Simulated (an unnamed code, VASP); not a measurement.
# CaBr in VASP and in the unnamed code

File INCAR:

```
PREC = Accurate
ENCUT = 500
EDIFF = 1E-6
ISMEAR = 0
SIGMA = 0.1
LREAL = False
LASPH = True
NELM = 120
ALGO = Normal
ISIF = 2
LWAVE = False
LCHARG = False
GGA = PE
NBANDS = 16
GGA_COMPAT = False
```

File KPOINTS:

```
regular mesh
0
Gamma
  3 3 1
```

Contents of POSCAR:

```
CaBr
1.0
    3.9170223818      0.0000000000      0.0000000000
   -1.9585111909      3.3922408898      0.0000000000
    0.0000000000      0.0000000000      4.3410340000
Ca Br
1 1
Direct
    0.0070613139     -0.0021146018     -0.0019244841
    0.3277372221      0.6675337828      0.5073396146
```

Input for the unnamed code:

```yaml
crystal:
  lattice:
    - [3.9170223818, 0.0, 0.0]
    - [-1.9585111909, 3.3922408898, 0.0]
    - [0.0, 0.0, 4.341034]
  atoms:
    - { symbol: Ca, position: [0.0070613139, -0.0021146018, -0.0019244841] }
    - { symbol: Br, position: [0.3277372221, 0.6675337828, 0.5073396146] }
basis:
  ecutwfc: 420
  xc_grid: 3
kpoints:
  mp_grid: { grid: [3, 3, 1] }
hamiltonian:
  xc: pbe
scf:
  occupations: { method: gaussian, width: 0.1 }
  convergence: { dr2_threshold: "1e-2 eV" }
output:
  forces: true
  stress: true
  eigenvalues: true
```

Alike in both runs: task single point; functional PBE; k mesh 3 × 3 × 1; occupations gaussian, width 0.1 eV; no spin polarisation.

|  | VASP | unnamed code |
| --- | --- | --- |
| version | VASP 6.6.1 | unnamed code |
| potentials or method | VASP PAW PBE potentials, release 64 (Ca_sv, Br), cutoff 500 eV | scalar-relativistic, plane waves, PAW |
| valence electrons in the cell | 17 | 17 |

|  | VASP | unnamed code | unnamed code less VASP |
| --- | --- | --- | --- |
| gap on the k mesh at the Fermi level (eV) | none | none | - |
| pressure (GPa) | 2.8 | 2.8 | -0.05 |
| traceless stress, the component that is largest in VASP (GPa) | 6.96 | 6.94 | -0.020 |
| rms of the force components (eV/Å) | 0.050 | 0.049 | -0.0011 |

Atom by atom the forces differ by 0.001 eV/Å (rms over components). A gap of «none» marks a metal or a gap that the smearing closes. The functional is the same, so the differences come from potentials, cutoffs and numerics. The unnamed code's warnings: force scf threshold loose, stress scf threshold loose.

The k mesh is coarse, so the values compare programs but aren't converged.

How long it took:

|  | VASP | unnamed code |
| --- | --- | --- |
| wall time | not given | 2.3 s |
| run on | 1 core | 1 thread |
| processor | AMD EPYC 9R45 (Zen 5) | not recorded |
| launch command | `mpirun -np 1 vasp_std > vasp.out` | `dft run input.yaml --threads 1 --pin off --max-ram 1331MiB --backend cpu --events-out ev --progress --plain --runs-dir out` |

Each time is that of a single run on a host shared with other jobs, which can slow it. A run may also have computed things that aren't shown. The unnamed code was a development build. These times show the scale of the cost.
